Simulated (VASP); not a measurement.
Set up this calculation in VASP 6.6.1, as the native input.

```yaml
Task: single point
Functional: PBE
Potentials_or_basis: VASP PAW PBE potentials, release 64 (K_sv, Be)
Cutoff: 600 eV
k_mesh: 6 × 6 × 2
Occupations: gaussian, width 0.1 eV
Spin: no spin polarisation
Dipole_correction: no
Further_INCAR_settings: ALGO = Normal; EDIFF = 1e-06; NBANDS = 14
```

The structure of KBe2 lies in POSCAR:

```
KBe2
1.0
    3.6028212400      0.0000000000      0.0000000000
   -1.8014106200      3.1201347200      0.0000000000
    0.0000000000      0.0000000000      7.5513680700
K Be
1 2
Direct
    0.0000000000      0.0000000000      0.5000000000
    0.3333333300      0.6666666700      0.8687951900
    0.6666666700      0.3333333300      0.1312048100
```

The cell was generated, and may not be a known phase.

One way to write it, as run:

INCAR

```
SYSTEM = KBe2
ALGO = Normal
EDIFF = 1E-6
ENCUT = 600
GGA = PE
GGA_COMPAT = .False.
ISIF = 2
ISMEAR = 0
LASPH = .True.
LCHARG = .False.
LREAL = .False.
LWAVE = .False.
NBANDS = 14
NELM = 120
PREC = Accurate
SIGMA = 0.1
```

KPOINTS

```
k-points
0
Gamma
  6 6 2
  0 0 0
```

Potentials or basis: VASP PAW PBE potentials, release 64 (K_sv, Be).

Run with:

```bash
$ cat potpaw_PBE.64/K_sv/POTCAR potpaw_PBE.64/Be/POTCAR > POTCAR
$ mpirun -np 1 vasp_std > vasp.out
```

Results of the run:

```
Pressure               : -4.6 GPa
Largest force          : 1.176 eV/Å
Band gap on the k mesh : zero (an odd number of electrons rules out a gap without spin polarisation)
```

Caveat: the k points lie up to 0.42 Å⁻¹ apart, too coarse for converged energies and pressures of a metal; forces of over 1 eV/Å act on the atoms, so gaps and moduli don't describe the material at rest.

Run time: 20 s on 1 thread of Intel Xeon 8481C, on a shared host, peak memory 0.22 GiB.
